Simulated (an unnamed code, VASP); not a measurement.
## ScOs3 in VASP and in the unnamed code

The input INCAR:

```
PREC = Accurate ; ENCUT = 520
EDIFF = 1E-6 ; ISMEAR = -1
SIGMA = 0.1 ; LREAL = F
LASPH = T ; NELM = 150
ALGO = Normal ; ISIF = 2
LWAVE = F ; LCHARG = F
ISPIN = 2 ; MAGMOM = 0 0 0 0 0 0 0 0
LORBIT = 11 ; LMAXMIX = 4
GGA = PE ; NBANDS = 49
```

File KPOINTS:

```
regular mesh
0
Gamma
  4 4 4
```

The input POSCAR:

```
ScOs3
1.0
    5.5151460000      0.0000000000      0.0000000000
   -2.7575730000      4.7762620000      0.0000000000
    0.0000000000      0.0000000000      4.5047300000
Os Sc
6 2
Direct
    0.8390000000      0.6780000000      0.2500000000
    0.1610000000      0.8390000000      0.7500000000
    0.3220000000      0.1610000000      0.2500000000
    0.1610000000      0.3220000000      0.7500000000
    0.8390000000      0.1610000000      0.2500000000
    0.6780000000      0.8390000000      0.7500000000
    0.3333000000      0.6667000000      0.2500000000
    0.6666000000      0.3333000000      0.7500000000
```

Input for the unnamed code:

```yaml
crystal:
  lattice:
    - [5.515146, 0.0, 0.0]
    - [-2.757573, 4.776262, 0.0]
    - [0.0, 0.0, 4.50473]
  atoms:
    - { symbol: Os, position: [0.839, 0.678, 0.25] }
    - { symbol: Os, position: [0.161, 0.839, 0.75] }
    - { symbol: Os, position: [0.322, 0.161, 0.25] }
    - { symbol: Os, position: [0.161, 0.322, 0.75] }
    - { symbol: Os, position: [0.839, 0.161, 0.25] }
    - { symbol: Os, position: [0.678, 0.839, 0.75] }
    - { symbol: Sc, position: [0.3333, 0.6667, 0.25] }
    - { symbol: Sc, position: [0.6666, 0.3333, 0.75] }
kpoints:
  mp_grid: { grid: [4, 4, 4], shift: [0, 0, 0] }
magnetization:
  spin_polarized: true
scf:
  occupations: { method: fermi_dirac, width: 0.1 }
  algorithm: direct_min
hamiltonian:
  pseudopotentials: { kind: paw }
  xc: pbe
basis:
  ecutwfc: 420
output:
  forces: true
  stress: true
  eigenvalues: true
```

Alike in both runs: task single point; functional PBE; k mesh 4 × 4 × 4; occupations fermi-dirac, width 0.1 eV; collinear spin.

|  | VASP | unnamed code |
| --- | --- | --- |
| version | VASP 6.6.1 | unnamed code |
| potentials or method | VASP PAW PBE potentials, release 64 (Os, Sc_sv) | PAW plane waves |
| plane-wave cutoff (eV) | 520 | 420 |
| valence electrons in the cell | 70 | 118 |

VASP gave:

* gap on the k mesh at the Fermi level (eV): none
* pressure (GPa): 12.9
* traceless stress, the component that is largest in VASP (GPa): -3.16
* rms of the force components (eV/Å): 0.535

Q: Which values does the unnamed code return?

A: gap on the k mesh at the Fermi level (eV): none; pressure (GPa): 12.5; traceless stress, the component that is largest in VASP (GPa): -3.17; rms of the force components (eV/Å): 0.536.

Atom by atom the forces differ by 0.001 eV/Å (rms over components). A gap of «none» marks a metal or a gap that the smearing closes. The functional is the same, so the differences come from potentials, cutoffs and numerics. VASP's potentials hold 70 valence electrons a cell and the unnamed code's 118, so a difference there can come from the potentials and not from the codes. The unnamed code's warnings: no starting moments.

Spin-orbit coupling is off throughout.

How long it took:

|  | VASP | unnamed code |
| --- | --- | --- |
| wall time | not given | 7.2 min |
| run on | 1 core | 1 thread |
| processor | Intel Xeon 8259CL | Arm Neoverse V1 |
| launch command | `mpirun -np 1 vasp_std > vasp.out` | `dft run input.yaml --threads 1 --pin off --max-ram 2560MiB --backend cpu --events-out ev --progress --plain --runs-dir out` |

Each run was timed once on a host shared with other jobs, which can slow it. A run may also have computed things that aren't shown. The unnamed code was a development build.
